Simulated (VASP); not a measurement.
# C (Fd-3m) in VASP: further runs

Runs on C. Level: r2SCAN. Tasks: single point.

Program: VASP 6.6.1. These are calculated values, not measurements. Logs are shortened: lines on timing, memory, paths and dates and some standing lists are left out, and cuts for length are marked.

**1. The cell of the first run**

It takes space group Fd-3m (No. 227, cubic). The conventional cell has a = 3.560 Å, b = 3.560 Å, c = 3.560 Å, α = 90.00°, β = 90.00°, γ = 90.00°. Within 2.1 Å of C (site symmetry -43m) lie 4 C at 1.54 Å.

**2. Single point, r2SCAN**

POSCAR

```
C
1.0
    0.0000000000      1.7800947488      1.7800947488
    1.7800947488      0.0000000000      1.7800947488
    1.7800947488      1.7800947488      0.0000000000
C
2
Direct
    0.0000000000      0.0000000000      0.0000000000
    0.2500000000      0.2500000000      0.2500000000
```

INCAR.step1

```
SYSTEM = C
PREC = Accurate
ENCUT = 1430
ISMEAR = 0
SIGMA = 0.02
LREAL = .FALSE.
LASPH = .TRUE.
NELM = 120
NBANDS = 11
GGA = PE
ALGO = Normal
EDIFF = 1E-5
LWAVE = .TRUE.
LCHARG = .FALSE.
GGA_COMPAT = .FALSE.
```

INCAR.step2

```
SYSTEM = C
PREC = Accurate
ENCUT = 1430
EDIFF = 1E-6
ISMEAR = 0
SIGMA = 0.02
LREAL = .FALSE.
LASPH = .TRUE.
NELM = 120
ALGO = Normal
ISIF = 2
LWAVE = .FALSE.
LCHARG = .FALSE.
METAGGA = R2SCAN
LMIXTAU = .TRUE.
NBANDS = 11
ISTART = 1
GGA_COMPAT = .FALSE.
```

KPOINTS

```
Automatic mesh
0
G
  12 12 12
  0 0 0
```

Potentials or basis: VASP PAW PBE potentials, release 64 (C_h).

Command:

```console
cat potpaw_PBE.64/C_h/POTCAR > POTCAR
cp INCAR.step1 INCAR
mpirun -np 1 vasp_std > vasp.out
cp INCAR.step2 INCAR
mpirun -np 1 vasp_std > vasp.out
```

OUTCAR:

```text
SYSTEM = C
   PREC = Accurate
   ENCUT = 1430
   EDIFF = 1E-6
   ISMEAR = 0
   LREAL = .FALSE.
   LASPH = .TRUE.
   NELM = 120
   ISIF = 2
   METAGGA = R2SCAN
   ISTART = 1

 ion  position               nearest neighbor table
   1  0.000  0.000  0.000-
   2  0.250  0.250  0.250-

  LATTYP: Found a face centered cubic cell.
 ALAT       =     3.5601894976

  Lattice vectors:

 A1 = (   0.0000000000,   1.7800947488,   1.7800947488)
 A2 = (   1.7800947488,   0.0000000000,   1.7800947488)
 A3 = (   1.7800947488,   1.7800947488,   0.0000000000)

Analysis of symmetry for initial positions (statically):
=====================================================================
 Subroutine PRICEL returns:
 Original cell was already a primitive cell.

 Routine SETGRP: Setting up the symmetry group for a
 face centered cubic supercell.

 Subroutine GETGRP returns: Found 48 space group operations
 (whereof 24 operations were pure point group operations)
 out of a pool of 48 trial point group operations.

The static configuration has the point symmetry T_d .
 The point group associated with its full space group is O_h .

Analysis of symmetry for dynamics (positions and initial velocities):
=====================================================================
 Subroutine PRICEL returns:
 Original cell was already a primitive cell.

 Routine SETGRP: Setting up the symmetry group for a
 face centered cubic supercell.

 Subroutine GETGRP returns: Found 48 space group operations
 (whereof 24 operations were pure point group operations)
 out of a pool of 48 trial point group operations.

The dynamic configuration has the point symmetry T_d .
 The point group associated with its full space group is O_h .

 Subroutine INISYM returns: Found 48 space group operations
 (whereof 24 operations are pure point group operations),
 and found     1 'primitive' translations

----------------------------------------------------------------------------------------

                                     Primitive cell

  volume of cell :      11.2813

  direct lattice vectors                    reciprocal lattice vectors
     0.000000000  1.780094749  1.780094749    -0.280883925  0.280883925  0.280883925
     1.780094749  0.000000000  1.780094749     0.280883925 -0.280883925  0.280883925
     1.780094749  1.780094749  0.000000000     0.280883925  0.280883925 -0.280883925

  length of vectors
     2.517434136  2.517434136  2.517434136     0.486505229  0.486505229  0.486505229

  position of ions in fractional coordinates (direct lattice)
     0.000000000  0.000000000  0.000000000
     0.250000000  0.250000000  0.250000000

  ion indices of the primitive-cell ions
   primitive index   ion index
                 1           1
                 2           2

----------------------------------------------------------------------------------------

 KPOINTS: Automatic mesh

Automatic generation of k-mesh.
 Grid dimensions read from file:
 generate k-points for:   12   12   12

 Generating k-lattice:

  Cartesian coordinates                     Fractional coordinates (reciprocal lattice)
    -0.023406994  0.023406994  0.023406994     0.083333333  0.000000000  0.000000000
     0.023406994 -0.023406994  0.023406994     0.000000000  0.083333333  0.000000000
     0.023406994  0.023406994 -0.023406994     0.000000000  0.000000000  0.083333333

  Length of vectors
     0.040542102  0.040542102  0.040542102

  Shift w.r.t. Gamma in fractional coordinates (k-lattice)
     0.000000000  0.000000000  0.000000000

 Subroutine IBZKPT returns following result:
 ===========================================

 Found     72 irreducible k-points:

 Following reciprocal coordinates:
            Coordinates               Weight
  0.000000  0.000000  0.000000      1.000000
  0.083333  0.000000  0.000000      8.000000
  0.166667  0.000000  0.000000      8.000000
  0.250000  0.000000  0.000000      8.000000
  0.333333  0.000000  0.000000      8.000000
  0.416667  0.000000  0.000000      8.000000
[... 16 lines left out ...]
  0.500000  0.166667  0.000000     24.000000
 -0.416667  0.166667  0.000000     24.000000
 [... further k-points ...]
   k-points           NKPTS =     72   k-points in BZ     NKDIM =     72   number of bands    NBANDS=     11
   number of dos      NEDOS =    301   number of ions     NIONS =      2
   total plane-waves  NPLWV =  32768
   dimension x,y,z NGX =    32 NGY =   32 NGZ =   32
   dimension x,y,z NGXF=    64 NGYF=   64 NGZF=   64
   ions per type =               2
   NGX,Y,Z   is equivalent  to a cutoff of  21.13, 21.13, 21.13 a.u.
   NGXF,Y,Z  is equivalent  to a cutoff of  42.26, 42.26, 42.26 a.u.
 SYSTEM =  C
   PREC   = accura    normal or accurate (medium, high low for compatibility)
   ISTART =      1    job   : 0-new  1-cont  2-samecut
   ICHARG =      0    charge: 1-file 2-atom 10-const
   ISPIN  =      1    spin polarized calculation?
   LNONCOLLINEAR =      F non collinear calculations
   LSORBIT =      F    spin-orbit coupling
   LASPH  =      T    aspherical Exc in radial PAW
   ENCUT  = 1430.0 eV 105.10 Ry   10.25 a.u.   7.76  7.76  7.76*2*pi/ulx,y,z
   NELM   =    120;   NELMIN=  2; NELMDL=  0     # of ELM steps
   EDIFF  = 0.1E-05   stopping-criterion for ELM
   LREAL  =      F    real-space projection
[... 7 lines left out ...]
   TEBEG  =    0.0;   TEEND  =   0.0 temperature during run
   PSTRESS=    0.0 pullay stress
   NELECT =       8.0000    total number of electrons
   NUPDOWN=      -1.0000    fix difference up-down
   EMIN   =  10.00;   EMAX   =-10.00  energy-range for DOS
   EFERMI =   0.00;   METHOD = LEGACY
   ISMEAR =     0;   SIGMA  =   0.02  broadening in eV -4-tet -1-fermi 0-gaus
   EFERMI_NEDOS =   21; number of points for ismear=-14 and -15
   IALGO  =     38    algorithm
   IMIX   =      4    mixing-type and parameters
     AMIX     =   0.40;   BMIX     =  1.00
     AMIX_MAG =   1.60;   BMIX_MAG =  1.00
  volume/ion in A,a.u.               =       5.64        38.07
  Fermi-wavevector in a.u.,A,eV,Ry     =   1.459884  2.758781 28.997574  2.131262
  Thomas-Fermi vector in A             =   2.576399
   LORBIT       =      0    0 simple, 1 ext, 2 COOP (PROOUT), +10 PAW based schemes
   METAGGA = R2SCAN    functional components
   LHFCALC =     F    Hartree Fock is set to
   AEXX    =    0.0000 exact exchange contribution
   IVDW    =     0    specifies the selected vdW correction
   LEPSILON=     F    determine dielectric tensor
   LRPA    =     F    only Hartree local field effects (RPA)
 non-spin polarized calculation
 Gauss-broadening in eV      SIGMA  =   0.02
  energy-cutoff  :     1430.00
  volume of cell :       11.28
 maximum number of plane-waves:      1411
   NGX = 15   NGY = 15   NGZ = 15

 number of electron       8.0000000 magnetization

 Free energy of the ion-electron system (eV)
  ---------------------------------------------------
  ext. energy  EPLUGINS =         0.00000000
  ---------------------------------------------------
  free energy    TOTEN  =       -19.72262269 eV

  energy without entropy =      -19.72262269  energy(sigma->0) =      -19.72262269

 E-fermi :  11.1624     XC(G=0): -14.3001

 val. band max:       10.9944449247   @ k =   0.0000   0.0000   0.0000
 cond. band min:      15.3817205102   @ k =   0.3333   0.3333   0.0000
 fundamental gap:      4.3872755856
 Fermi energy:        11.1624290863

 k-point     1 :       0.0000    0.0000    0.0000
  band No.  band energies     occupation
      1     -11.7508      2.00000
      2      10.9944      2.00000
      3      10.9944      2.00000
      4      10.9944      2.00000
      5      16.8891      0.00000
      6      16.8891      0.00000
      7      16.8891      0.00000
      8      24.9793      0.00000
      9      31.4701      0.00000
     10      38.4075      0.00000
     11      38.4075      0.00000

 k-point     2 :       0.0833    0.0000    0.0000
  band No.  band energies     occupation
      1     -11.5493      2.00000
      2       9.6790      2.00000
      3      10.6498      2.00000
      4      10.6498      2.00000
      5      17.3425      0.00000
      6      17.3425      0.00000
      7      17.6570      0.00000
      8      25.1787      0.00000
      9      31.8161      0.00000
     10      36.3704      0.00000
     11      36.3704      0.00000

 k-point     3 :       0.1667    0.0000    0.0000
  band No.  band energies     occupation
      1     -10.9474      2.00000
      2       6.9835      2.00000
      3       9.9029      2.00000
      4       9.9029      2.00000
      5      18.3255      0.00000
      6      18.3255      0.00000
      7      18.8012      0.00000
      8      25.7524      0.00000
      9      32.5376      0.00000
     10      34.7276      0.00000
     11      34.7276      0.00000

 k-point     4 :       0.2500    0.0000    0.0000
  band No.  band energies     occupation
      1      -9.9545      2.00000
      2       3.9799      2.00000
      3       9.1340      2.00000
      4       9.1340      2.00000
      5      19.2378      0.00000
      6      19.2378      0.00000
      7      19.5591      0.00000
      8      26.5499      0.00000
      9      32.9753      0.00000
     10      34.3225      0.00000
     11      34.3225      0.00000
[... 239 lines left out ...]
 k-point    22 :       0.4167    0.1667    0.0000
  band No.  band energies     occupation
      1      -7.3863      2.00000
      2       0.6156      2.00000
      3       6.4378      2.00000
      4       6.6892      2.00000
      5      18.0461      0.00000
      6      22.6608      0.00000
      7      22.7286      0.00000
      8      24.4528      0.00000
      9      33.3893      0.00000
     10      34.7871      0.00000
     11      39.7074      0.00000

 k-point    23 :       0.5000    0.1667    0.0000
  band No.  band energies     occupation
      1      -5.7564      2.00000
      2      -1.7121      2.00000
      3       5.6810      2.00000
      4       6.7808      2.00000
      5      18.4913      0.00000
      6      22.3594      0.00000
      7      22.8338      0.00000
      8      26.2039      0.00000
      9      32.3809      0.00000
     10      36.3011      0.00000
     11      38.9144      0.00000

 k-point    24 :      -0.4167    0.1667    0.0000
  band No.  band energies     occupation
      1      -5.3277      2.00000
      2      -2.2319      2.00000
      3       5.1696      2.00000
      4       7.1806      2.00000
      5      18.9534      0.00000
      6      21.8324      0.00000
      7      22.8087      0.00000
      8      27.4858      0.00000
      9      31.6109      0.00000
     10      36.3143      0.00000
     11      37.1151      0.00000

 [... further k-points ...]
[... 5 lines left out ...]
  --------------------------------------------------------------------------------------
  -------------------------------------------------------------------------------------
  Total       -0.0418544     -0.0418544     -0.0418544      0.0000000      0.0000000     -0.0000000
  in kB       -5.9441815     -5.9441815     -5.9441815      0.0000000      0.0000000     -0.0000000
  external PRESSURE =      -5.9441815 kB  Pullay stress =       0.0000000 kB

 VOLUME and BASIS-vectors are now :
 -----------------------------------------------------------------------------
  energy-cutoff  :     1430.00
  volume of cell :       11.28
      direct lattice vectors                 reciprocal lattice vectors
     0.000000000  1.780094749  1.780094749    -0.280883925  0.280883925  0.280883925
     1.780094749  0.000000000  1.780094749     0.280883925 -0.280883925  0.280883925
     1.780094749  1.780094749  0.000000000     0.280883925  0.280883925 -0.280883925

 POSITION                                       TOTAL-FORCE (eV/Angst)
 -----------------------------------------------------------------------------------
      0.00000      0.00000      0.00000        -0.000000      0.000000     -0.000000
      0.89005      0.89005      0.89005         0.000000     -0.000000      0.000000
 -----------------------------------------------------------------------------------
    total drift:                               -0.000000      0.000000      0.000000

  FREE ENERGIE OF THE ION-ELECTRON SYSTEM (eV)
  ---------------------------------------------------
  free  energy   TOTEN  =       -19.7226226940 eV

  energy  without entropy=      -19.7226226940  energy(sigma->0) =      -19.72262269
```

It took 36 s on 1 thread of Intel Xeon 6975P-C (Granite Rapids), shared host; peak memory 0.19 GiB.

Results:

```yaml
Free_energy: -19.7226 eV
Pressure: -0.6 GPa
Band_gap_on_the_k_mesh: 4.39 eV (least direct gap 5.89 eV)
```

Levels at points of the mesh, in eV from the valence-band top:
```
           k point  band 2  band 3  band 4  band 5  band 6  band 7
(0.00, 0.00, 0.00)    0.00    0.00    0.00    5.89    5.89    5.89
(0.50, 0.00, 0.00)  -14.08   -2.98   -2.98    8.94    8.94    9.23
(0.50, 0.50, 0.00)  -13.61   -6.68   -6.68    5.04    5.04   18.00
```

Caveat: the PAW data sets were made with another functional, which shifts forces and pressure a little.

**3. Single point, r2SCAN**

POSCAR is that of step 2.

INCAR.step1

```
ALGO = Normal
EDIFF = 1E-5
ENCUT = 1430
GGA = PE
GGA_COMPAT = False
ISMEAR = 0
LASPH = True
LCHARG = False
LREAL = False
LWAVE = True
NBANDS = 11
NELM = 120
PREC = Accurate
SIGMA = 0.02
```

INCAR.step2

```
ALGO = Normal
EDIFF = 1E-6
ENCUT = 1430
GGA_COMPAT = False
ISIF = 2
ISMEAR = 0
ISTART = 1
LASPH = True
LCHARG = False
LMIXTAU = True
LREAL = False
LWAVE = False
METAGGA = R2SCAN
NBANDS = 11
NELM = 120
PREC = Accurate
SIGMA = 0.02
```

KPOINTS

```
k-points
0
Gamma
  12 12 12
```

Potentials or basis: VASP PAW PBE potentials, release 64 (C_h).

Command:

```console
cat potpaw_PBE.64/C_h/POTCAR > POTCAR
cp INCAR.step1 INCAR
mpirun -np 1 vasp_std > vasp.out
cp INCAR.step2 INCAR
mpirun -np 1 vasp_std > vasp.out
```

OUTCAR:

```text
EDIFF = 1E-6
   ENCUT = 1430
   ISIF = 2
   ISMEAR = 0
   ISTART = 1
   LASPH = True
   LREAL = False
   METAGGA = R2SCAN
   NELM = 120
   PREC = Accurate

 ion  position               nearest neighbor table
   1  0.000  0.000  0.000-
   2  0.250  0.250  0.250-

  LATTYP: Found a face centered cubic cell.
 ALAT       =     3.5601894976

  Lattice vectors:

 A1 = (   0.0000000000,   1.7800947488,   1.7800947488)
 A2 = (   1.7800947488,   0.0000000000,   1.7800947488)
 A3 = (   1.7800947488,   1.7800947488,   0.0000000000)

Analysis of symmetry for initial positions (statically):
=====================================================================
 Subroutine PRICEL returns:
 Original cell was already a primitive cell.

 Routine SETGRP: Setting up the symmetry group for a
 face centered cubic supercell.

 Subroutine GETGRP returns: Found 48 space group operations
 (whereof 24 operations were pure point group operations)
 out of a pool of 48 trial point group operations.

The static configuration has the point symmetry T_d .
[... 164 lines left out ...]

 val. band max:       10.9944449247   @ k =   0.0000   0.0000   0.0000
 cond. band min:      15.3817205102   @ k =   0.3333   0.3333   0.0000
 fundamental gap:      4.3872755856
 Fermi energy:        11.1624290863

 k-point     1 :       0.0000    0.0000    0.0000
  band No.  band energies     occupation
      1     -11.7508      2.00000
      2      10.9944      2.00000
      3      10.9944      2.00000
      4      10.9944      2.00000
      5      16.8891      0.00000
      6      16.8891      0.00000
      7      16.8891      0.00000
      8      24.9793      0.00000
      9      31.4701      0.00000
     10      38.4075      0.00000
     11      38.4075      0.00000
[... 309 lines left out ...]
 k-point    24 :      -0.4167    0.1667    0.0000
  band No.  band energies     occupation
      1      -5.3277      2.00000
      2      -2.2319      2.00000
      3       5.1696      2.00000
      4       7.1806      2.00000
      5      18.9534      0.00000
      6      21.8324      0.00000
      7      22.8087      0.00000
      8      27.4858      0.00000
      9      31.6109      0.00000
     10      36.3143      0.00000
     11      37.1151      0.00000

 [... further k-points ...]
[... 5 lines left out ...]
  --------------------------------------------------------------------------------------
  -------------------------------------------------------------------------------------
  Total       -0.0418544     -0.0418544     -0.0418544      0.0000000      0.0000000     -0.0000000
  in kB       -5.9441815     -5.9441815     -5.9441815      0.0000000      0.0000000     -0.0000000
  external PRESSURE =      -5.9441815 kB  Pullay stress =       0.0000000 kB

 VOLUME and BASIS-vectors are now :
 -----------------------------------------------------------------------------
  energy-cutoff  :     1430.00
  volume of cell :       11.28
      direct lattice vectors                 reciprocal lattice vectors
     0.000000000  1.780094749  1.780094749    -0.280883925  0.280883925  0.280883925
     1.780094749  0.000000000  1.780094749     0.280883925 -0.280883925  0.280883925
     1.780094749  1.780094749  0.000000000     0.280883925  0.280883925 -0.280883925

 POSITION                                       TOTAL-FORCE (eV/Angst)
 -----------------------------------------------------------------------------------
      0.00000      0.00000      0.00000        -0.000000      0.000000     -0.000000
      0.89005      0.89005      0.89005         0.000000     -0.000000      0.000000
 -----------------------------------------------------------------------------------
    total drift:                               -0.000000      0.000000      0.000000

  FREE ENERGIE OF THE ION-ELECTRON SYSTEM (eV)
  ---------------------------------------------------
  free  energy   TOTEN  =       -19.7226226940 eV

  energy  without entropy=      -19.7226226940  energy(sigma->0) =      -19.72262269
```

OSZICAR.step1:

```text
N       E                     dE             d eps       ncg     rms          rms(c)
DAV:   1     0.215585537548E+02    0.21559E+02   -0.87896E+03  1584   0.160E+03
DAV:   2    -0.173691627151E+02   -0.38928E+02   -0.36850E+02  2220   0.203E+02
DAV:   3    -0.188386228138E+02   -0.14695E+01   -0.14647E+01  1956   0.324E+01
DAV:   4    -0.188433671066E+02   -0.47443E-02   -0.47434E-02  1682   0.201E+00
DAV:   5    -0.188433736304E+02   -0.65238E-05   -0.65237E-05  1847   0.775E-02    0.482E+00
DAV:   6    -0.183721359391E+02    0.47124E+00   -0.24174E-01  1662   0.354E+00    0.265E+00
DAV:   7    -0.182121279796E+02    0.16001E+00   -0.29965E-01  1729   0.392E+00    0.357E-01
DAV:   8    -0.182140366213E+02   -0.19086E-02   -0.87401E-03  1671   0.876E-01    0.414E-02
DAV:   9    -0.182140839170E+02   -0.47296E-04   -0.58965E-05  1932   0.693E-02    0.189E-02
DAV:  10    -0.182141016699E+02   -0.17753E-04   -0.14856E-05  1719   0.352E-02    0.247E-03
DAV:  11    -0.182141015390E+02    0.13099E-06   -0.25299E-07   846   0.528E-03
   1 F= -.18214102E+02 E0= -.18214102E+02  d E =-.467987E-13
```

Run time: 74 s. Hardware: 1 thread of Intel Xeon Platinum 8259CL at 2.50GHz (Skylake/Cascade Lake), shared host; peak memory 0.19 GiB.

Results:

```yaml
Free_energy: -19.7226 eV
Pressure: -0.6 GPa
Band_gap_on_the_k_mesh: 4.39 eV (least direct gap 5.89 eV)
```

Caveat: the PAW data sets were made with another functional, which shifts forces and pressure a little. A k mesh can miss the band edges.
